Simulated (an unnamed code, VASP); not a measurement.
**Two plane-wave programs on NaI**

File INCAR:

```
SYSTEM = NaI
PREC = Accurate ; ENCUT = 600
EDIFF = 1E-6 ; ISMEAR = 0
SIGMA = 0.02 ; LREAL = .False.
LASPH = .True. ; NELM = 60
ALGO = Normal ; ISIF = 3
LWAVE = .False. ; LCHARG = .False.
GGA = PE ; IBRION = 2
NSW = 100 ; EDIFFG = -0.01
```

File KPOINTS:

```
regular mesh
0
Gamma
  8 8 8
  0 0 0
```

File POSCAR:

```
NaI
1.0
    4.0745634149      0.0000000000      0.0000000000
    0.0000000000      4.0745634149      0.0000000000
    0.0000000000      0.0000000000      4.0745634149
Na I
1 1
Direct
    0.0000000000      0.0000000000      0.0000000000
    0.5000000000      0.5000000000      0.5000000000
```

Input for the unnamed code:

```yaml
crystal:
  lattice:
    - [4.0745634149, 0.0, 0.0]
    - [0.0, 4.0745634149, 0.0]
    - [0.0, 0.0, 4.0745634149]
  atoms:
    - { symbol: Na, position: [0.0, 0.0, 0.0] }
    - { symbol: I, position: [0.5, 0.5, 0.5] }
basis:
  ecutwfc: 420
kpoints:
  mp_grid: { grid: [8, 8, 8] }
hamiltonian:
  xc: pbe
scf:
  occupations: { method: gaussian, width: 0.02 }
output:
  forces: true
  stress: true
  eigenvalues: true
relax:
  adjacent_minimum: "off"
  f_tol: 0.01
  max_steps: 80
  cell: { stress_tol: 0.05 }
```

Alike in both runs: task relaxation of cell and atoms; functional PBE; k mesh 8 × 8 × 8; occupations gaussian, width 0.02 eV; no spin polarisation.

|  | VASP | unnamed code |
| --- | --- | --- |
| version | VASP 6.6.1 | unnamed code |
| potentials or method | VASP PAW PBE potentials, release 64 (Na_pv, I) | scalar-relativistic, plane waves, PAW |
| plane-wave cutoff (eV) | 600 | 420 |
| valence electrons in the cell | 14 | 26 |

|  | VASP | unnamed code | unnamed code less VASP |
| --- | --- | --- | --- |
| gap on the k mesh at the Fermi level, each at its own relaxed structure (eV) | 2.27 | 2.28 | +0.007 |
| relaxed volume (Å³/atom) | 33.64 | 33.52 | -0.120 |
| relaxed length of the cell vector where the two differ most in proportion (Å) | 4.067 | 4.062 | -0.0048 |

VASP's potentials hold 14 valence electrons a cell and the unnamed code's 26, so a difference there can come from the potentials and not from the codes.

Spin-orbit coupling is off throughout.

Run times:

- unnamed code: 15 s of wall time on 1 thread of an Intel Xeon Platinum 8259CL (Skylake/Cascade Lake), started by `dft run input.yaml --threads 1 --pin off --max-ram 2560MiB --backend cpu --events-out ev --progress --plain --runs-dir out`.

Each time is that of a single run on a shared host, so it is rough. The unnamed code's time covers its whole relaxation, of 4 steps. The unnamed code was a development build.
